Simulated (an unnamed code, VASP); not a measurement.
TiS2 in VASP and in the unnamed code

```xyz
3
Lattice="3.3993 0.0000 0.0000 -1.6997 2.9439 0.0000 0.0000 0.0000 21.4600" Properties=species:S:1:pos:R:3 pbc="T T T"
S     0.0000    1.9626    7.3354
S     1.6997    0.9813   10.1891
Ti    0.0000    0.0000    8.7576
```

Alike in both runs: task single point; functional PBE; k mesh 12 × 12 × 1; occupations gaussian, width 0.04 eV; no spin polarisation.

|  | VASP | unnamed code |
| --- | --- | --- |
| version | VASP 6.6.1 | unnamed code |
| potentials or method | VASP PAW PBE potentials, release 64 (S, Ti_sv), cutoff 400 eV | scalar-relativistic, plane waves, PAW |
| valence electrons in the cell | 24 | 24 |

|  | VASP | unnamed code | unnamed code less VASP |
| --- | --- | --- | --- |
| gap on the k mesh at the Fermi level (eV) | none | none | - |
| rms of the force components (eV/Å) | 0.027 | 0.028 | +0.0003 |

A gap of «none» marks a metal or a gap that the smearing closes.

Run times:

- unnamed code: 4.7 s of wall time on 2 threads of an Intel Xeon Platinum 8488C (Sapphire Rapids), started by `dft run input.yaml --threads 2 --pin off --max-ram 5120MiB --backend cpu --events-out ev --progress --plain --runs-dir out`.

Each time is that of a single run on a shared host, so it is rough. A run may also have computed things that aren't shown. The unnamed code was a development build.
